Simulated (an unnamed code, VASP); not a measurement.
## CsCl: VASP beside the unnamed code

```xyz
2
Lattice="0.0000 3.5100 3.5100 3.5100 0.0000 3.5100 3.5100 3.5100 0.0000" Properties=species:S:1:pos:R:3 pbc="T T T"
Cs    0.0000    0.0000    0.0000
Cl    3.5100    3.5100    3.5100
```

Alike in both runs: task electric field gradients; functional PBE; k mesh 6 × 6 × 6; occupations fermi-dirac, width 0.02 eV; no spin polarisation.

|  | VASP | unnamed code |
| --- | --- | --- |
| version | VASP 6.6.1 | unnamed code |
| potentials or method | VASP PAW PBE potentials, release 64 (Cs_sv, Cl) | PAW with the unnamed code's default frozen-core files, scalar-relativistic |
| plane-wave cutoff (eV) | 400 | 420 |
| valence electrons in the cell | 16 | 16 |

|  | VASP | unnamed code | unnamed code less VASP |
| --- | --- | --- | --- |
| gap on the k mesh at the Fermi level (eV) | 4.90 | 4.91 | +0.010 |
| pressure (GPa) | 0.3 | 0.3 | -0.01 |

The functional is the same, so the differences come from potentials, cutoffs and numerics.

Neither program's run includes spin-orbit coupling.
